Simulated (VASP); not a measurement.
Here is a VASP 6.6.1 calculation.

File INCAR:

```
SYSTEM = AgBr
ALGO = Normal
EDIFF = 1E-6
ENCUT = 400
GGA = PS
GGA_COMPAT = .FALSE.
ISIF = 2
ISMEAR = 0
ISPIN = 2
LASPH = .TRUE.
LCHARG = .FALSE.
LMAXMIX = 4
LORBIT = 11
LREAL = .FALSE.
LWAVE = .FALSE.
MAGMOM = 0.5 0.5 0.5 0.5
NBANDS = 30
NELM = 200
PREC = Accurate
SIGMA = 0.05
```

Contents of KPOINTS:

```
k-points
0
G
  1 1 13
  0 0 0
```

File POSCAR:

```
AgBr
1.0
   11.7000000000      0.0000000000      0.0000000000
    0.0000000000      9.3000000000      0.0000000000
    0.0000000000      0.0000000000      4.5472634400
Ag Br
2 2
Direct
    0.4336329453      0.5000000000      0.0000000000
    0.5663670547      0.5000000000      0.5000000000
    0.3291852662      0.5000000000      0.5000000000
    0.6708147338      0.5000000000      0.0000000000
```

Potentials or basis: VASP PAW PBE potentials, release 64 (Ag, Br).

Launch:

```bash
$ cat potpaw_PBE.64/Ag/POTCAR potpaw_PBE.64/Br/POTCAR > POTCAR
$ mpirun -np 1 vasp_std > vasp.out
```

Question: What does it give for the net moment?

Answer: 0.00 μB per cell.

Question: Predict the band gap on the k mesh.

Answer: 1.63 eV, direct.

Question: Estimate the largest force.

Answer: 0.010 eV/Å.

Forces in eV/Å, atoms in the order of the input:
```
Ag   0.000  0.000  0.000
Ag   0.000  0.000  0.000
Br   0.010  0.000  0.000
Br  -0.010  0.000  0.000
```

Caveat: the PAW data sets were made with another functional, which shifts forces and pressure a little.

Timing: the PBEsol single point behind this (4 atoms in its input) took 3 min of wall time on one MPI rank of Intel Xeon Platinum 8488C (Sapphire Rapids). The host was shared with other jobs.
